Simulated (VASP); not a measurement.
Set up this calculation in VASP 6.6.1, as the native input.

| Quantity | Value |
| --- | --- |
| Task | single point |
| Functional | PBEsol |
| Potentials or basis | VASP PAW PBE potentials, release 64 (Sc_sv, Al) |
| Cutoff | 520 eV |
| k mesh | 8 × 8 × 6 |
| Occupations | gaussian, width 0.1 eV |
| Spin | no spin polarisation |
| Dipole correction | no |
| Further INCAR settings | ALGO = Fast; EDIFF = 1e-07; NBANDS = 34 |

The structure of Sc2Al lies in POSCAR:

```
Sc2Al
1.0
    4.8975982271     -0.0366055545     -0.0507007564
   -2.4805004536      4.2613745402      0.0154381728
   -0.0638490692     -0.0144138432      6.1747536439
Sc Al
4 2
Direct
    0.0011442837     -0.0220988435     -0.0005929822
    0.0200119774      0.0055233594      0.4920684052
    0.3284685611      0.6788900254      0.7567703594
    0.6601932642      0.3298386481      0.2615353841
    0.3262094397      0.6574383080      0.2443870971
    0.6627271114      0.3065041705      0.7347099420
```

One way to write it, as run:

INCAR

```
SYSTEM = Sc2Al
  PREC = Accurate
  ENCUT = 520
  EDIFF = 1E-7
  ISMEAR = 0
  SIGMA = 0.1
  LREAL = .FALSE.
  LASPH = .TRUE.
  NELM = 100
  ALGO = Fast
  ISIF = 2
  LWAVE = .FALSE.
  LCHARG = .FALSE.
  GGA = PS
  NBANDS = 34
```

KPOINTS

```
Automatic mesh
0
G
  8 8 6
  0 0 0
```

Potentials or basis: VASP PAW PBE potentials, release 64 (Sc_sv, Al).

The run is started by

```bash
$ cat potpaw_PBE.64/Sc_sv/POTCAR potpaw_PBE.64/Al/POTCAR > POTCAR
$ mpirun -np 1 vasp_std > vasp.out
```

It gave:

```json
{"Pressure": "-1.6 GPa", "Largest force": "1.281 eV/Å", "Band gap on the k mesh": "zero (bands 25 and 26 overlap by 0.61 eV)"}
```

Caveat: the PAW data sets were made with another functional, which shifts forces and pressure a little.

It took 37 min on 1 thread of Intel Xeon 8259CL (shared host), peak memory 0.73 GiB.
